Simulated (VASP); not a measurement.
# Co in VASP: further runs

Runs on Co. Level: PBEsol. Tasks: relaxation of the atoms.

Program: VASP 6.6.1. These are calculated values, not measurements. Logs are shortened: lines on timing, memory, paths and dates and some standing lists are left out, and cuts for length are marked.

### Step 1. The cell of the first run

The cell holds a slab with vacuum, 4 atoms: a = 2.456 Å, b = 2.456 Å, c = 22.954 Å, α = 90.00°, β = 90.00°, γ = 120.00°.

### Step 2. Relaxation of the atoms, PBEsol, collinear spin, ferromagnetic start

INCAR reads:

```
  ALGO = Normal
  DIPOL = 0.5 0.5 0.500
  EDIFF = 1E-6
  EDIFFG = -0.03
  ENCUT = 520
  GGA = PS
  IBRION = 2
  IDIPOL = 3
  ISIF = 2
  ISMEAR = 0
  ISPIN = 2
  KPAR = 2
  LASPH = T
  LCHARG = F
  LDIPOL = T
  LMAXMIX = 4
  LORBIT = 11
  LREAL = F
  LWAVE = F
  MAGMOM = 1.8 1.8 1.8 1.8
  NELM = 150
  NSW = 90
  PREC = Accurate
  SIGMA = 0.1
```

KPOINTS reads:

```
k-points
0
Gamma
  12 12 1
```

POSCAR reads:

```
Co
1.0
    2.4564222732      0.0000000000      0.0000000000
   -1.2282111366      2.1273240910      0.0000000000
    0.0000000000      0.0000000000     22.9541203316
Co
4
Selective dynamics
Direct
    0.6666666667      0.3333333333      0.3703038878  F F F
    0.3333333333      0.6666666667      0.4567679626  F F F
    0.6666666667      0.3333333333      0.5432320374  T T T
    0.3333333333      0.6666666667      0.6296961122  T T T
```

Potentials or basis: VASP PAW PBE potentials, release 64 (Co).

On the command line:

```
> cat potpaw_PBE.64/Co/POTCAR > POTCAR
> mpirun -np 2 vasp_std > vasp.out
```

OUTCAR:

```text
EDIFF = 1E-6
   EDIFFG = -0.03
   ENCUT = 520
   GGA = PS
   IBRION = 2
   ISIF = 2
   ISMEAR = 0
   ISPIN = 2
   LASPH = T
   LORBIT = 11
   LREAL = F
   NELM = 150
   NSW = 90
   PREC = Accurate

 ion  position               nearest neighbor table
   1  0.667  0.333  0.370-   2 2.44   2 2.44   2 2.44
   2  0.333  0.667  0.457-   1 2.44   3 2.44   1 2.44   3 2.44   1 2.44   3 2.44
   3  0.667  0.333  0.543-   4 2.44   2 2.44   4 2.44   2 2.44   4 2.44   2 2.44
   4  0.333  0.667  0.630-   3 2.44   3 2.44   3 2.44

  LATTYP: Found a hexagonal cell.
 ALAT       =     2.4564222732
 C/A-ratio  =     9.3445335446

  Lattice vectors:

 A1 = (   2.4564222732,   0.0000000000,   0.0000000000)
 A2 = (  -1.2282111366,   2.1273240910,   0.0000000000)
 A3 = (   0.0000000000,   0.0000000000,  22.9541203316)

Analysis of symmetry for initial positions (statically):
=====================================================================
 Subroutine PRICEL returns:
 Original cell was already a primitive cell.

 Routine SETGRP: Setting up the symmetry group for a
 hexagonal supercell.

 Subroutine GETGRP returns: Found 12 space group operations
 (whereof 12 operations were pure point group operations)
 out of a pool of 24 trial point group operations.

The static configuration has the point symmetry D_3d.

Analysis of symmetry for dynamics (positions and initial velocities):
=====================================================================
 Subroutine PRICEL returns:
 Original cell was already a primitive cell.

 Routine SETGRP: Setting up the symmetry group for a
 hexagonal supercell.

 Subroutine GETGRP returns: Found 12 space group operations
 (whereof 12 operations were pure point group operations)
 out of a pool of 24 trial point group operations.

The dynamic configuration has the point symmetry D_3d.

Analysis of constrained symmetry for selective dynamics:
=====================================================================
 Subroutine PRICEL returns:
 Original cell was already a primitive cell.

 Routine SETGRP: Setting up the symmetry group for a
 hexagonal supercell.

 Subroutine GETGRP returns: Found  6 space group operations
 (whereof  6 operations were pure point group operations)
 out of a pool of 24 trial point group operations.

The constrained configuration has the point symmetry C_3v.

Analysis of structural, dynamic, and magnetic symmetry:
=====================================================================
 Subroutine PRICEL returns:
 Original cell was already a primitive cell.

 Routine SETGRP: Setting up the symmetry group for a
 hexagonal supercell.

 Subroutine GETGRP returns: Found  6 space group operations
 (whereof  6 operations were pure point group operations)
 out of a pool of 24 trial point group operations.

The overall configuration has the point symmetry C_3v.

 Subroutine INISYM returns: Found  6 space group operations
 (whereof  6 operations are pure point group operations),
 and found     1 'primitive' translations

----------------------------------------------------------------------------------------

                                     Primitive cell

  volume of cell :     119.9492

  direct lattice vectors                    reciprocal lattice vectors
     2.456422273  0.000000000  0.000000000     0.407096130  0.235037060  0.000000000
    -1.228211137  2.127324091  0.000000000     0.000000000  0.470074120  0.000000000
     0.000000000  0.000000000 22.954120332     0.000000000  0.000000000  0.043565163

  length of vectors
     2.456422273  2.456422273 22.954120332     0.470074120  0.470074120  0.043565163

  position of ions in fractional coordinates (direct lattice)
     0.666666667  0.333333333  0.370303888
     0.333333333  0.666666667  0.456767963
     0.666666667  0.333333333  0.543232037
     0.333333333  0.666666667  0.629696112

  ion indices of the primitive-cell ions
   primitive index   ion index
                 1           1
[... 27 lines left out ...]

 Found     19 irreducible k-points:

 Following reciprocal coordinates:
            Coordinates               Weight
  0.000000  0.000000  0.000000      1.000000
  0.083333 -0.000000  0.000000      6.000000
  0.166667 -0.000000  0.000000      6.000000
  0.250000 -0.000000  0.000000      6.000000
  0.333333 -0.000000  0.000000      6.000000
  0.416667 -0.000000  0.000000      6.000000
[... 11 lines left out ...]
  0.333333  0.250000  0.000000     12.000000
  0.333333  0.333333  0.000000      2.000000
   k-points           NKPTS =     19   k-points in BZ     NKDIM =     19   number of bands    NBANDS=     26
   number of dos      NEDOS =    301   number of ions     NIONS =      4
   total plane-waves  NPLWV =  58320
   dimension x,y,z NGX =    18 NGY =   18 NGZ =  180
   dimension x,y,z NGXF=    36 NGYF=   36 NGZF=  360
   ions per type =               4
   NGX,Y,Z   is equivalent  to a cutoff of  12.18, 12.18, 13.04 a.u.
   NGXF,Y,Z  is equivalent  to a cutoff of  24.36, 24.36, 26.07 a.u.
 SYSTEM =  unknown system
   PREC   = accura    normal or accurate (medium, high low for compatibility)
   ISTART =      0    job   : 0-new  1-cont  2-samecut
   ICHARG =      2    charge: 1-file 2-atom 10-const
   ISPIN  =      2    spin polarized calculation?
   LNONCOLLINEAR =      F non collinear calculations
   LSORBIT =      F    spin-orbit coupling
   LASPH  =      T    aspherical Exc in radial PAW
   ENCUT  =  520.0 eV  38.22 Ry    6.18 a.u.   4.57  4.57 42.68*2*pi/ulx,y,z
   NELM   =    150;   NELMIN=  2; NELMDL= -5     # of ELM steps
   EDIFF  = 0.1E-05   stopping-criterion for ELM
   LREAL  =      F    real-space projection
   EDIFFG = -.3E-01   stopping-criterion for IOM
   NSW    =     90    number of steps for IOM
   IBRION =      2    ionic relax: 0-MD 1-quasi-New 2-CG
   NFREE  =      1    steps in history (QN), initial steepest desc. (CG)
   ISIF   =      2    stress and relaxation
   ISYM   =      2    0-nonsym 1-usesym 2-fastsym
   POTIM  = 0.5000    time-step for ionic-motion
   TEBEG  =    0.0;   TEEND  =   0.0 temperature during run
   PSTRESS=    0.0 pullay stress
   NELECT =      36.0000    total number of electrons
   NUPDOWN=      -1.0000    fix difference up-down
   EMIN   =  10.00;   EMAX   =-10.00  energy-range for DOS
   EFERMI =   0.00;   METHOD = LEGACY
   ISMEAR =     0;   SIGMA  =   0.10  broadening in eV -4-tet -1-fermi 0-gaus
   EFERMI_NEDOS =   21; number of points for ismear=-14 and -15
   IALGO  =     38    algorithm
   IMIX   =      4    mixing-type and parameters
     AMIX     =   0.40;   BMIX     =  1.00
     AMIX_MAG =   1.60;   BMIX_MAG =  1.00
  volume/ion in A,a.u.               =      29.99       202.36
  Fermi-wavevector in a.u.,A,eV,Ry     =   1.096082  2.071295 16.345995  1.201397
  Thomas-Fermi vector in A             =   2.232418
   LORBIT       =     11    0 simple, 1 ext, 2 COOP (PROOUT), +10 PAW based schemes
   GGA     = PS    functional components
   LHFCALC =     F    Hartree Fock is set to
   AEXX    =    0.0000 exact exchange contribution
   IVDW    =     0    specifies the selected vdW correction
   LEPSILON=     F    determine dielectric tensor
   LRPA    =     F    only Hartree local field effects (RPA)
 conjugate gradient relaxation of ions
 spin polarized calculation
 Gauss-broadening in eV      SIGMA  =   0.10
  energy-cutoff  :      520.00
  volume of cell :      119.95
 maximum number of plane-waves:      3276
   NGX =  9   NGY =  9   NGZ = 85

--------------------------------------- Ionic step        1  -------------------------------------------

 number of electron      35.9999965 magnetization       6.6485373

 Free energy of the ion-electron system (eV)
  ---------------------------------------------------
  ext. energy  EPLUGINS =         0.00000000
  ---------------------------------------------------
  free energy    TOTEN  =       -29.27334161 eV

  energy without entropy =      -29.25272716  energy(sigma->0) =      -29.26303439

------------------------ aborting loop because EDIFF is reached ----------------------------------------

 vacuum level on the upper side and lower side of the slab       (xc-potential included)         0.001         0.001

  FORCE on cell =-STRESS in cart. coord.  units (eV):
  Direction    XX          YY          ZZ          XY          YZ          ZX
  --------------------------------------------------------------------------------------
  -------------------------------------------------------------------------------------
  Total       -2.0957060     -2.0957060     -1.2968186      0.0000000     -0.0000000      0.0000000
  in kB      -27.9926231    -27.9926231    -17.3217781      0.0000000     -0.0000000      0.0000000
  external PRESSURE =     -24.4356747 kB  Pullay stress =       0.0000000 kB
[... 59 lines left out ...]
  FREE ENERGIE OF THE ION-ELECTRON SYSTEM (eV)
  ---------------------------------------------------
  free  energy   TOTEN  =       -29.2904274029 eV

  energy  without entropy=      -29.2714951115  energy(sigma->0) =      -29.28096126

 dipolmoment           0.000000      0.000000      0.005461 electrons x Angstroem

--------------------------------------- Ionic step        3  -------------------------------------------

 number of electron      35.9999970 magnetization       6.6612493

 dipolmoment           0.000000      0.000000     -0.001615 electrons x Angstroem

 Free energy of the ion-electron system (eV)
  ---------------------------------------------------
  ext. energy  EPLUGINS =         0.00000000
  ---------------------------------------------------
  free energy    TOTEN  =       -29.29197971 eV

  energy without entropy =      -29.27359888  energy(sigma->0) =      -29.28278929

 E-fermi :   0.4753     XC(G=0):  -5.6345

 val. band max:        0.4415658399   @ k =   0.4167  -0.0000   0.0000
 cond. band min:       0.4818888313   @ k =   0.1667  -0.0000   0.0000
 fundamental gap:      0.0403229914
 Fermi energy:         0.4753207248

 spin component 1

 k-point     1 :       0.0000    0.0000    0.0000
  band No.  band energies     occupation
      1      -8.3521      1.00000
      2      -7.0106      1.00000
      3      -5.4356      1.00000
      4      -4.9619      1.00000
      5      -2.4741      1.00000
      6      -2.3992      1.00000
[... 540 lines left out ...]
     25       6.7791      0.00000
     26       6.8970      0.00000
 Fermi energy:         0.4753207248

 spin component 2

 k-point     1 :       0.0000    0.0000    0.0000
  band No.  band energies     occupation
      1      -8.2656      1.00000
      2      -6.8996      1.00000
      3      -5.0682      1.00000
      4      -4.1251      1.00000
      5      -1.1299      1.00000
      6      -0.8837      1.00000
[... 573 lines left out ...]
  FREE ENERGIE OF THE ION-ELECTRON SYSTEM (eV)
  ---------------------------------------------------
  free  energy   TOTEN  =       -29.2919797079 eV

  energy  without entropy=      -29.2735988787  energy(sigma->0) =      -29.28278929

 reached required accuracy - stopping structural energy minimisation

 vacuum level on the upper side and lower side of the slab         5.639         5.713

 total charge

# of ion       s       p       d       tot
------------------------------------------
    1        0.494   0.433   7.244   8.172
    2        0.503   0.554   7.282   8.339
    3        0.510   0.571   7.296   8.377
    4        0.503   0.449   7.262   8.214
--------------------------------------------------
tot          2.010   2.007  29.085  33.102

 magnetization (x)

# of ion       s       p       d       tot
------------------------------------------
    1       -0.012  -0.042   1.760   1.707
    2       -0.014  -0.049   1.713   1.651
    3       -0.014  -0.049   1.703   1.639
    4       -0.012  -0.041   1.741   1.688
--------------------------------------------------
tot         -0.051  -0.181   6.917   6.685
```

Run time: 3.6 min. Hardware: 2 MPI ranks of Intel Xeon 6975P-C (Granite Rapids), shared host; peak memory 0.31 GiB.

Results:

| Item | Value |
| --- | --- |
| Free energy | -29.2920 eV |
| Energy gained by relaxing | 4.7 meV/atom |
| Ionic steps | 3 |
| Net moment | 6.66 μB per cell |
| Site moments | Co +1.71, +1.65, +1.64, +1.69 μB |
| Valence electrons inside the program's atomic spheres | Co 8.17, 8.34, 8.38, 8.21 |

Step by step:
```tsv
step	energy change (eV)	largest force on free atoms (eV/Å)	pressure (GPa)
1	0.0000	0.5996	-2.44
2	-0.0171	0.1830	-2.21
3	-0.0186	0.0048	-2.09
```

Final structure:
```xyz
4
Lattice="2.4564 0.0000 0.0000 -1.2282 2.1273 0.0000 0.0000 0.0000 22.9541" Properties=species:S:1:pos:R:3 pbc="T T T"
Co    1.2282    0.7091    8.5000
Co    0.0000    1.4182   10.4847
Co    1.2282    0.7091   12.5096
Co    0.0000    1.4182   14.4262
```

Levels at points of the mesh, in eV from the Fermi level:
Spin up:
```csv
k point,band 18,band 19,band 20,band 21,band 22,band 23,band 24,band 25
"(0.00, 0.00, 0.00)",-1.38,-1.38,-0.98,-0.98,-0.85,-0.85,-0.85,0.12
"(0.50, 0.00, 0.00)",-0.58,-0.45,-0.43,1.15,1.23,2.44,3.23,7.00
```
Spin down:
| k point | band 12 | band 13 | band 14 | band 15 | band 16 | band 17 |
| --- | --- | --- | --- | --- | --- | --- |
| (0.00, 0.00, 0.00) | -0.86 | -0.86 | -0.76 | -0.76 | -0.38 | 0.06 |
| (0.50, 0.00, 0.00) | -0.41 | 0.13 | 0.52 | 0.96 | 1.13 | 1.23 |

Caveat: the PAW data sets were made with another functional, which shifts forces and pressure a little.

### Step 3. Relaxation of the atoms, PBEsol, collinear spin, ferromagnetic start

INCAR is that of step 2.

KPOINTS is that of step 2.

POSCAR reads:

```
Co
1.0
    2.4564222948      0.0000000000      0.0000000000
   -1.2282111474      2.1273241097      0.0000000000
    0.0000000000      0.0000000000     22.9541203994
Co
4
Selective dynamics
Direct
    0.6666666667      0.3333333333      0.3703038867  F F F
    0.3333333333      0.6666666667      0.4567679622  F F F
    0.6666666667      0.3333333333      0.5432320378  T T T
    0.3333333333      0.6666666667      0.6296961133  T T T
```

Potentials or basis: VASP PAW PBE potentials, release 64 (Co).

On the command line:

```
> cat potpaw_PBE.64/Co/POTCAR > POTCAR
> mpirun -np 2 vasp_std > vasp.out
```

Wall time 5.2 min (2 MPI ranks of Intel Xeon Platinum 8488C (Sapphire Rapids), shared host); peak memory 0.32 GiB.

It converged, with:

| Quantity | Value |
| --- | --- |
| Free energy | -29.2920 eV |
| Energy gained by relaxing | 4.7 meV/atom |
| Ionic steps | 3 |
| Net moment | 6.66 μB per cell |
| Site moments | Co +1.71, +1.65, +1.64, +1.69 μB |
| Valence electrons inside the program's atomic spheres | Co 8.17, 8.34, 8.38, 8.21 |

The path:
```tsv
step	energy change (eV)	largest force on free atoms (eV/Å)	pressure (GPa)
1	0.0000	0.5996	-2.44
2	-0.0171	0.1830	-2.21
3	-0.0186	0.0048	-2.09
```

Final structure:
```xyz
4
Lattice="2.4564 0.0000 0.0000 -1.2282 2.1273 0.0000 0.0000 0.0000 22.9541" Properties=species:S:1:pos:R:3 pbc="T T T"
Co    1.2282    0.7091    8.5000
Co    0.0000    1.4182   10.4847
Co    1.2282    0.7091   12.5096
Co    0.0000    1.4182   14.4262
```

Levels at points of the mesh, in eV from the Fermi level:
Spin up:
```
           k point  band 17  band 18  band 19  band 20  band 21  band 22  band 23  band 24  band 25  band 26
(0.00, 0.00, 0.00)    -1.79    -1.38    -1.38    -0.98    -0.98    -0.85    -0.85    -0.85     0.12     4.94
(0.50, 0.00, 0.00)    -0.65    -0.58    -0.45    -0.43     1.15     1.23     2.44     3.23     7.00     7.05
```
Spin down:
```csv
k point,band 11,band 12,band 13,band 14,band 15,band 16,band 17,band 18
"(0.00, 0.00, 0.00)",-1.07,-0.86,-0.86,-0.76,-0.76,-0.38,0.06,0.06
"(0.50, 0.00, 0.00)",-0.70,-0.41,0.13,0.52,0.96,1.13,1.23,1.31
```

Caveat: the PAW data sets were made with another functional, which shifts forces and pressure a little.
